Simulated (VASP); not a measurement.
Set up this calculation in VASP 6.6.1, as the native input.

- Task: single point
- Functional: PBEsol
- Potentials or basis: VASP PAW PBE potentials, release 64 (Bi_d)
- Cutoff: 520 eV
- k mesh: 12 × 12 × 12
- Occupations: gaussian, width 0.15 eV
- Spin: no spin polarisation
- Dipole correction: no
- Further INCAR settings: ALGO = Fast; EDIFF = 1e-07; NBANDS = 22

The structure of Bi lies in POSCAR:

```
Bi
1.0
    2.3070946736      1.3320017308      3.8946900000
   -2.3070946736      1.3320017308      3.8946900000
    0.0000000000     -2.6640034616      3.8946900000
Bi
2
Direct
    0.2338900000      0.2338900000      0.2338900000
    0.7661100000      0.7661100000      0.7661100000
```

This cell differs from its parent crystal: strain +0.015 along x and y, -0.015 along z.

These files were run (other wordings do the same):

INCAR

```
SYSTEM = Bi
ALGO     = Fast           ! electronic algorithm
EDIFF    = 1E-7           ! SCF threshold, eV
ENCUT    = 520            ! plane-wave cutoff, eV
GGA      = PS             ! functional
ISIF     = 2              ! what is computed and relaxed
ISMEAR   = 0              ! smearing method
LASPH    = .True.         ! aspherical terms in the spheres
LCHARG   = .False.        ! write CHGCAR
LREAL    = .False.        ! projectors in reciprocal space
LWAVE    = .False.        ! write WAVECAR
NBANDS   = 22             ! bands
NELM     = 80             ! most SCF steps
PREC     = Accurate       ! precision mode
SIGMA    = 0.15           ! smearing width, eV
```

KPOINTS

```
k-points
0
Gamma
  12 12 12
  0 0 0
```

Potentials or basis: VASP PAW PBE potentials, release 64 (Bi_d).

Run with:

```sh
$ cat potpaw_PBE.64/Bi_d/POTCAR > POTCAR
$ mpirun -np 1 vasp_std > vasp.out
```

Results of the run:

```json
{
 "Pressure": "-1.5 GPa",
 "Largest force": "0.109 eV/Å",
 "Band gap on the k mesh": "zero (bands 15 and 16 overlap by 0.15 eV)"
}
```

Caveat: the cell differs from its parent crystal (strain +0.015 along x and y, -0.015 along z); the PAW data sets were made with another functional, which shifts forces and pressure a little; spin-orbit coupling is left out, which moves the levels of the heavy elements.

Run time: 2.4 min on 1 thread of Intel(R) Xeon(R) 6975P-C (Granite Rapids), with other jobs on the host, peak memory 0.37 GiB.
